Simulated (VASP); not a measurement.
Here is a VASP 6.6.1 calculation.

The input INCAR:

```
PREC = Accurate
ENCUT = 600
EDIFF = 1E-6
ISMEAR = -1
SIGMA = 0.06122561905347299
LREAL = False
LASPH = True
NELM = 120
ALGO = Normal
ISIF = 2
LWAVE = False
LCHARG = False
GGA = PE
NBANDS = 15
GGA_COMPAT = False
```

File KPOINTS:

```
Automatic mesh
0
Gamma
  41 41 41
```

POSCAR

```
SiO2
1.0
    0.0000000000      2.2911237006      2.2911237006
    2.2911237006      0.0000000000      2.2911237006
    2.2911237006      2.2911237006      0.0000000000
Si O
1 2
Direct
    0.0000000000      0.0000000000      0.0000000000
    0.2500000000      0.2500000000      0.2500000000
    0.7500000000      0.7500000000      0.7500000000
```

Potentials or basis: VASP PAW PBE potentials, release 64 (Si, O).

The run is started by

```console
$ cat potpaw_PBE.64/Si/POTCAR potpaw_PBE.64/O/POTCAR > POTCAR
$ mpirun -np 1 vasp_std > vasp.out
```

(1) Estimate the band gap on the k mesh.

(2) What does it give for the pressure?

Answers

(1) 1.75 eV (least direct gap 2.03 eV).

(2) -0.2 GPa.

Caveat: an odd mesh through Γ misses points on the zone boundary, where band edges can lie.

Run time: a run of the PBE single point behind this (3 atoms in its input) took 14 min on one MPI rank of Intel Xeon 6975P-C (Granite Rapids). The host was shared with other jobs, which can slow a run.
